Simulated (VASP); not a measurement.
Write the native input for VASP 6.6.1 that does the following.

```
Task                   : single point
Functional             : PBEsol
Potentials or basis    : VASP PAW PBE potentials, release 64 (Hf_pv)
Cutoff                 : 500 eV
k mesh                 : 18 × 18 × 18
Occupations            : gaussian, width 0.05 eV
Spin                   : no spin polarisation
Dipole correction      : no
Further INCAR settings : ALGO = Normal; EDIFF = 1e-06; NBANDS = 11
```

The structure of Hf lies in POSCAR:

```
Hf
1.0
   -1.6467624328      1.6467624328      1.6467624328
    1.6467624328     -1.6467624328      1.6467624328
    1.6467624328      1.6467624328     -1.6467624328
Hf
1
Direct
    0.0000000000      0.0000000000      0.0000000000
```

This isn't the form of Hf at room conditions, which is hcp.

These files were run (other wordings do the same):

INCAR

```
SYSTEM = Hf
PREC     = Accurate       ! precision mode
ENCUT    = 500            ! plane-wave cutoff, eV
EDIFF    = 1E-6           ! SCF threshold, eV
ISMEAR   = 0              ! smearing method
SIGMA    = 0.05           ! smearing width, eV
LREAL    = .FALSE.        ! projectors in reciprocal space
LASPH    = .TRUE.         ! aspherical terms in the spheres
NELM     = 120            ! most SCF steps
ALGO     = Normal         ! electronic algorithm
ISIF     = 2              ! what is computed and relaxed
LWAVE    = .FALSE.        ! write WAVECAR
LCHARG   = .FALSE.        ! write CHGCAR
GGA      = PS             ! functional
NBANDS   = 11             ! bands
GGA_COMPAT= .FALSE.
```

KPOINTS

```
Automatic mesh
0
G
  18 18 18
  0 0 0
```

Potentials or basis: VASP PAW PBE potentials, release 64 (Hf_pv).

Launch:

```bash
$ cat potpaw_PBE.64/Hf_pv/POTCAR > POTCAR
$ mpirun -np 1 vasp_std > vasp.out
```

Results of the run:

| Item | Value |
| --- | --- |
| Pressure | 23.7 GPa |
| Band gap on the k mesh | zero (bands 5 and 6 overlap by 2.57 eV) |

Caveat: the cell stands under pressure; the PAW data sets were made with another functional, which shifts forces and pressure a little; spin-orbit coupling is left out, which moves the levels of the heavy elements.

Run time: 29 s on 1 thread of Intel Xeon 8481C (shared host), peak memory 0.17 GiB.
